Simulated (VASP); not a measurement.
# MgO (P6_3/mmc) in VASP: single point with PBEsol

Aim: the single point of MgO with PBEsol.

Program: VASP 6.6.1. These are calculated values, not measurements. Logs are shortened: lines on timing, memory, paths and dates and some standing lists are left out, and cuts for length are marked.

## (1) The cell of the first run

It takes space group P6_3/mmc (No. 194, hexagonal). The conventional cell has a = 3.486 Å, b = 3.486 Å, c = 4.178 Å, α = 90.00°, β = 90.00°, γ = 120.00°. Within 2.7 Å of Mg (site symmetry -6m2) lie 5 O at 2.01 to 2.09 Å. O (site symmetry -6m2) has 5 Mg at 2.01 to 2.09 Å within 2.7 Å.

## (2) Single point, PBEsol

INCAR

```
SYSTEM = MgO
  PREC = Accurate
  ENCUT = 600
  EDIFF = 1E-6
  ISMEAR = 0
  SIGMA = 0.01
  LREAL = .FALSE.
  LASPH = .TRUE.
  NELM = 120
  ALGO = Normal
  ISIF = 2
  LWAVE = .FALSE.
  LCHARG = .TRUE.
  GGA = PS
  LELF = .TRUE.
  LVHAR = .TRUE.
  NBANDS = 26
  GGA_COMPAT = .FALSE.
```

KPOINTS

```
Automatic mesh
0
G
  2 4 3
  0 0 0
```

POSCAR

```
MgO
1.0
    6.9727560734     -0.0000000424      0.0000000000
   -1.7431890367      3.0192919788      0.0000000000
    0.0000000000      0.0000000000      4.1780410000
Mg O
4 4
Direct
    0.3333333333      0.3333333333      0.7500000000
    0.1666666667      0.6666666667      0.2500000000
    0.8333333333      0.3333333333      0.7500000000
    0.6666666667      0.6666666667      0.2500000000
    0.3333333333      0.3333333333      0.2500000000
    0.1666666667      0.6666666667      0.7500000000
    0.8333333333      0.3333333333      0.2500000000
    0.6666666667      0.6666666667      0.7500000000
```

Potentials or basis: VASP PAW PBE potentials, release 64 (Mg, O).

Run with:

```sh
$ cat potpaw_PBE.64/Mg/POTCAR potpaw_PBE.64/O/POTCAR > POTCAR
$ mpirun -np 1 vasp_std > vasp.out
```

OUTCAR:

```text
SYSTEM = MgO
   PREC = Accurate
   ENCUT = 600
   EDIFF = 1E-6
   ISMEAR = 0
   LREAL = .FALSE.
   LASPH = .TRUE.
   NELM = 120
   ISIF = 2
   GGA = PS

 ion  position               nearest neighbor table
   1  0.333  0.333  0.750-   8 2.01   6 2.01   6 2.01   5 2.09   5 2.09   4 2.90   4 2.90   2 2.90
                             2 2.90   2 2.90   2 2.90   3 3.49   3 3.49   3 3.49   3 3.49
   2  0.167  0.667  0.250-   7 2.01   5 2.01   5 2.01   6 2.09   6 2.09   3 2.90   3 2.90   1 2.90
                             1 2.90   1 2.90   1 2.90   4 3.49   4 3.49   4 3.49   4 3.49
   3  0.833  0.333  0.750-   6 2.01   8 2.01   8 2.01   7 2.09   7 2.09   2 2.90   2 2.90   4 2.90
                             4 2.90   4 2.90   4 2.90   1 3.49   1 3.49   1 3.49   1 3.49
   4  0.667  0.667  0.250-   5 2.01   7 2.01   7 2.01   8 2.09   8 2.09   1 2.90   1 2.90   3 2.90
                             3 2.90   3 2.90   3 2.90   2 3.49   2 3.49   2 3.49   2 3.49
   5  0.333  0.333  0.250-   4 2.01   2 2.01   2 2.01   1 2.09   1 2.09
   6  0.167  0.667  0.750-   3 2.01   1 2.01   1 2.01   2 2.09   2 2.09
   7  0.833  0.333  0.250-   2 2.01   4 2.01   4 2.01   3 2.09   3 2.09
   8  0.667  0.667  0.750-   1 2.01   3 2.01   3 2.01   4 2.09   4 2.09

  Warning from LATTYP: Monoclinic adjustment (A1->A3, A2->A1, A3->A2)!
  LATTYP: Found a simple orthorhombic cell.
 ALAT       =     3.4863780734
 B/A-ratio  =     1.1983901092
 C/A-ratio  =     1.7320507832

  Lattice vectors:

 A1 = (  -1.7431890367,   3.0192919788,   0.0000000000)
 A2 = (   0.0000000000,   0.0000000000,   4.1780410000)
 A3 = (   5.2295670367,   3.0192919364,   0.0000000000)

Analysis of symmetry for initial positions (statically):
=====================================================================
 Subroutine PRICEL returns following result:

  LATTYP: Found a hexagonal cell.
 ALAT       =     3.4863780367
 C/A-ratio  =     1.1983901218

  Lattice vectors:

 A1 = (   3.4863780367,  -0.0000000212,   0.0000000000)
 A2 = (  -1.7431890367,   3.0192919788,   0.0000000000)
 A3 = (   0.0000000000,   0.0000000000,   4.1780410000)

   2 primitive cells build up your supercell.

 Routine SETGRP: Setting up the symmetry group for a
 simple orthorhombic supercell.

 Subroutine GETGRP returns: Found  8 space group operations
 (whereof  4 operations were pure point group operations)
 out of a pool of  8 trial point group operations.

The static configuration has the point symmetry C_2h.
 The point group associated with its full space group is D_2h.

Analysis of symmetry for dynamics (positions and initial velocities):
=====================================================================
 Subroutine PRICEL returns following result:

  LATTYP: Found a hexagonal cell.
 ALAT       =     3.4863780367
 C/A-ratio  =     1.1983901218

  Lattice vectors:

 A1 = (   3.4863780367,  -0.0000000212,   0.0000000000)
 A2 = (  -1.7431890367,   3.0192919788,   0.0000000000)
 A3 = (   0.0000000000,   0.0000000000,   4.1780410000)

   2 primitive cells build up your supercell.

 Routine SETGRP: Setting up the symmetry group for a
 simple orthorhombic supercell.

 Subroutine GETGRP returns: Found  8 space group operations
 (whereof  4 operations were pure point group operations)
 out of a pool of  8 trial point group operations.

The dynamic configuration has the point symmetry C_2h.
 The point group associated with its full space group is D_2h.

 Subroutine INISYM returns: Found  8 space group operations
 (whereof  4 operations are pure point group operations),
 and found     2 'primitive' translations

----------------------------------------------------------------------------------------

                                     Primitive cell

  volume of cell :      43.9797

  direct lattice vectors                    reciprocal lattice vectors
     3.486378037 -0.000000021  0.000000000     0.286830629  0.165601741  0.000000000
    -1.743189037  3.019291979  0.000000000     0.000000002  0.331203478  0.000000000
     0.000000000  0.000000000  4.178041000     0.000000000  0.000000000  0.239346622

  length of vectors
     3.486378037  3.486378073  4.178041000     0.331203481  0.331203478  0.239346622

  position of ions in fractional coordinates (direct lattice)
     0.666666667  0.333333333  0.750000000
     0.333333333  0.666666667  0.250000000
     0.666666667  0.333333333  0.250000000
     0.333333333  0.666666667  0.750000000

  ion indices of the primitive-cell ions
   primitive index   ion index
                 1           1
                 2           2
                 3           5
                 4           6

----------------------------------------------------------------------------------------

 KPOINTS: Automatic mesh

Automatic generation of k-mesh.
 Grid dimensions read from file:
 generate k-points for:    2    4    3

 Generating k-lattice:

  Cartesian coordinates                     Fractional coordinates (reciprocal lattice)
     0.071707657  0.041400435  0.000000000     0.500000000  0.000000000  0.000000000
     0.000000001  0.082800869  0.000000000     0.000000000  0.250000000  0.000000000
     0.000000000  0.000000000  0.079782207     0.000000000  0.000000000  0.333333333

  Length of vectors
     0.082800870  0.082800869  0.079782207

  Shift w.r.t. Gamma in fractional coordinates (k-lattice)
     0.000000000  0.000000000  0.000000000

 Subroutine IBZKPT returns following result:
 ===========================================

 Found     10 irreducible k-points:

 Following reciprocal coordinates:
            Coordinates               Weight
  0.000000  0.000000  0.000000      1.000000
  0.500000 -0.000000  0.000000      1.000000
  0.000000  0.250000  0.000000      4.000000
  0.000000  0.500000  0.000000      1.000000
  0.500000  0.500000  0.000000      1.000000
  0.000000  0.000000  0.333333      2.000000
  0.500000 -0.000000  0.333333      2.000000
  0.000000  0.250000  0.333333      8.000000
  0.000000  0.500000  0.333333      2.000000
  0.500000  0.500000  0.333333      2.000000
   k-points           NKPTS =     10   k-points in BZ     NKDIM =     10   number of bands    NBANDS=     26
   number of dos      NEDOS =    301   number of ions     NIONS =      8
   total plane-waves  NPLWV =  56448
   dimension x,y,z NGX =    56 NGY =   28 NGZ =   36
   dimension x,y,z NGXF=   112 NGYF=   56 NGZF=   72
   ions per type =               4   4
   NGX,Y,Z   is equivalent  to a cutoff of  13.35, 13.35, 14.32 a.u.
   NGXF,Y,Z  is equivalent  to a cutoff of  26.70, 26.70, 28.65 a.u.
 SYSTEM =  MgO
   PREC   = accura    normal or accurate (medium, high low for compatibility)
   ISTART =      0    job   : 0-new  1-cont  2-samecut
   ICHARG =      2    charge: 1-file 2-atom 10-const
   ISPIN  =      1    spin polarized calculation?
   LNONCOLLINEAR =      F non collinear calculations
   LSORBIT =      F    spin-orbit coupling
   LASPH  =      T    aspherical Exc in radial PAW
   ENCUT  =  600.0 eV  44.10 Ry    6.64 a.u.  13.93  6.96  8.34*2*pi/ulx,y,z
   NELM   =    120;   NELMIN=  2; NELMDL= -5     # of ELM steps
   EDIFF  = 0.1E-05   stopping-criterion for ELM
   LREAL  =      F    real-space projection
   EDIFFG = 0.1E-04   stopping-criterion for IOM
   NSW    =      0    number of steps for IOM
   IBRION =     -1    ionic relax: 0-MD 1-quasi-New 2-CG
   NFREE  =      0    steps in history (QN), initial steepest desc. (CG)
   ISIF   =      2    stress and relaxation
   ISYM   =      2    0-nonsym 1-usesym 2-fastsym
   POTIM  = 0.5000    time-step for ionic-motion
   TEBEG  =    0.0;   TEEND  =   0.0 temperature during run
   PSTRESS=    0.0 pullay stress
   NELECT =      32.0000    total number of electrons
   NUPDOWN=      -1.0000    fix difference up-down
   EMIN   =  10.00;   EMAX   =-10.00  energy-range for DOS
   EFERMI =   0.00;   METHOD = LEGACY
   ISMEAR =     0;   SIGMA  =   0.01  broadening in eV -4-tet -1-fermi 0-gaus
   EFERMI_NEDOS =   21; number of points for ismear=-14 and -15
   IALGO  =     38    algorithm
   IMIX   =      4    mixing-type and parameters
     AMIX     =   0.40;   BMIX     =  1.00
     AMIX_MAG =   1.60;   BMIX_MAG =  1.00
  volume/ion in A,a.u.               =      10.99        74.20
  Fermi-wavevector in a.u.,A,eV,Ry     =   1.168685  2.208494 18.583166  1.365824
  Thomas-Fermi vector in A             =   2.305168
   LORBIT       =      0    0 simple, 1 ext, 2 COOP (PROOUT), +10 PAW based schemes
   GGA     = PS    functional components
   LHFCALC =     F    Hartree Fock is set to
   AEXX    =    0.0000 exact exchange contribution
   IVDW    =     0    specifies the selected vdW correction
   LEPSILON=     F    determine dielectric tensor
   LRPA    =     F    only Hartree local field effects (RPA)
 non-spin polarized calculation
 Gauss-broadening in eV      SIGMA  =   0.01
  energy-cutoff  :      600.00
  volume of cell :       87.96
 maximum number of plane-waves:      2962
 NGX is ok and might be reduce to    56

 number of electron      31.9999997 magnetization

 Free energy of the ion-electron system (eV)
  ---------------------------------------------------
  ext. energy  EPLUGINS =         0.00000000
  ---------------------------------------------------
  free energy    TOTEN  =       -49.52296500 eV

  energy without entropy =      -49.52296500  energy(sigma->0) =      -49.52296500

 E-fermi :   1.9421     XC(G=0): -10.3122

 val. band max:        1.8835413185   @ k =   0.0000   0.0000   0.0000
 cond. band min:       5.1971143601   @ k =   0.0000   0.0000   0.0000
 fundamental gap:      3.3135730417
 Fermi energy:         1.9421127421

 k-point     1 :       0.0000    0.0000    0.0000
  band No.  band energies     occupation
      1     -14.9875      2.00000
      2     -14.2727      2.00000
      3     -13.8191      2.00000
      4     -13.5560      2.00000
      5      -1.8112      2.00000
      6      -1.7346      2.00000
[... 18 lines left out ...]
     25      14.2955      0.00000
     26      14.7033      0.00000

 k-point     2 :       0.5000   -0.0000    0.0000
  band No.  band energies     occupation
      1     -14.6987      2.00000
      2     -14.6987      2.00000
      3     -13.6221      2.00000
      4     -13.6221      2.00000
      5      -1.3398      2.00000
      6      -1.3398      2.00000
[... 18 lines left out ...]
     25      15.3223      0.00000
     26      15.3224      0.00000

 k-point     3 :       0.0000    0.2500    0.0000
  band No.  band energies     occupation
      1     -14.6987      2.00000
      2     -14.2860      2.00000
      3     -13.8055      2.00000
      4     -13.6221      2.00000
      5      -1.6258      2.00000
      6      -1.3398      2.00000
[... 18 lines left out ...]
     25      14.6016      0.00000
     26      15.3225      0.00000

 k-point     4 :       0.0000    0.5000    0.0000
  band No.  band energies     occupation
      1     -14.2727      2.00000
      2     -14.2727      2.00000
      3     -13.8191      2.00000
      4     -13.8191      2.00000
      5      -1.7346      2.00000
      6      -1.7346      2.00000
[... 18 lines left out ...]
     25      14.7033      0.00000
     26      14.7033      0.00000
[... 90 lines left out ...]
      1     -14.4109      2.00000
      2     -14.1206      2.00000
      3     -13.8763      2.00000
      4     -13.8672      2.00000
      5      -1.7262      2.00000
      6      -1.6537      2.00000
[... 18 lines left out ...]
     25      14.7089      0.00000
     26      15.2225      0.00000

 k-point     9 :       0.0000    0.5000    0.3333
  band No.  band energies     occupation
      1     -14.1129      2.00000
      2     -14.1129      2.00000
      3     -13.8822      2.00000
      4     -13.8822      2.00000
      5      -2.1520      2.00000
      6      -2.1520      2.00000
[... 18 lines left out ...]
     25      15.3613      0.00000
     26      15.3758      0.00000

 k-point    10 :       0.5000    0.5000    0.3333
  band No.  band energies     occupation
      1     -14.1206      2.00000
      2     -14.1206      2.00000
      3     -13.8763      2.00000
      4     -13.8763      2.00000
      5      -1.7262      2.00000
      6      -1.7262      2.00000
[... 18 lines left out ...]
     25      14.7089      0.00000
     26      14.7089      0.00000

------------------------ aborting loop because EDIFF is reached ----------------------------------------

  FORCE on cell =-STRESS in cart. coord.  units (eV):
  Direction    XX          YY          ZZ          XY          YZ          ZX
  --------------------------------------------------------------------------------------
  -------------------------------------------------------------------------------------
  Total        0.2671585      0.2671679      0.4148328     -0.0000082      0.0000000     -0.0000000
  in kB        4.8662820      4.8664535      7.5561634     -0.0001485      0.0000000     -0.0000000
  external PRESSURE =       5.7629663 kB  Pullay stress =       0.0000000 kB

 VOLUME and BASIS-vectors are now :
 -----------------------------------------------------------------------------
  energy-cutoff  :      600.00
  volume of cell :       87.96
      direct lattice vectors                 reciprocal lattice vectors
     6.972756073 -0.000000042  0.000000000     0.143415314  0.082800870  0.000000000
    -1.743189037  3.019291979  0.000000000     0.000000002  0.331203478  0.000000000
     0.000000000  0.000000000  4.178041000     0.000000000  0.000000000  0.239346622

 POSITION                                       TOTAL-FORCE (eV/Angst)
 -----------------------------------------------------------------------------------
      1.74319      1.00643      3.13353        -0.000000     -0.000000     -0.000000
     -0.00000      2.01286      1.04451         0.000000      0.000000     -0.000000
      5.22957      1.00643      3.13353        -0.000000     -0.000000     -0.000000
      3.48638      2.01286      1.04451         0.000000      0.000000     -0.000000
      1.74319      1.00643      1.04451        -0.000004     -0.000002      0.000000
     -0.00000      2.01286      3.13353         0.000004      0.000002     -0.000000
      5.22957      1.00643      1.04451        -0.000004     -0.000002     -0.000000
      3.48638      2.01286      3.13353         0.000004      0.000002      0.000000
 -----------------------------------------------------------------------------------
    total drift:                                0.000000      0.000000     -0.000000

  FREE ENERGIE OF THE ION-ELECTRON SYSTEM (eV)
  ---------------------------------------------------
  free  energy   TOTEN  =       -49.5229650011 eV

  energy  without entropy=      -49.5229650011  energy(sigma->0) =      -49.52296500
```

Run time: 30 s. Hardware: 1 thread of AMD EPYC 7R43 (Zen 3), shared host; peak memory 0.19 GiB.

What came out:

* Free energy: -49.5230 eV
* Pressure: 0.6 GPa
* Band gap on the k mesh: 3.31 eV

Levels at points of the mesh, in eV from the valence-band top:
| k point | band 14 | band 15 | band 16 | band 17 | band 18 | band 19 |
| --- | --- | --- | --- | --- | --- | --- |
| (0.00, 0.00, 0.00) | -0.81 | -0.53 | 0.00 | 3.31 | 6.84 | 9.01 |
| (0.50, 0.00, 0.00) | -0.62 | -0.49 | -0.49 | 5.29 | 5.29 | 10.03 |
| (0.00, 0.50, 0.00) | -1.32 | -0.53 | -0.53 | 6.84 | 6.84 | 9.01 |
| (0.50, 0.50, 0.00) | -1.25 | -0.80 | -0.80 | 6.86 | 6.86 | 9.27 |

Caveat: the k points lie up to 0.52 Å⁻¹ apart; the PAW data sets were made with another functional, which shifts forces and pressure a little.
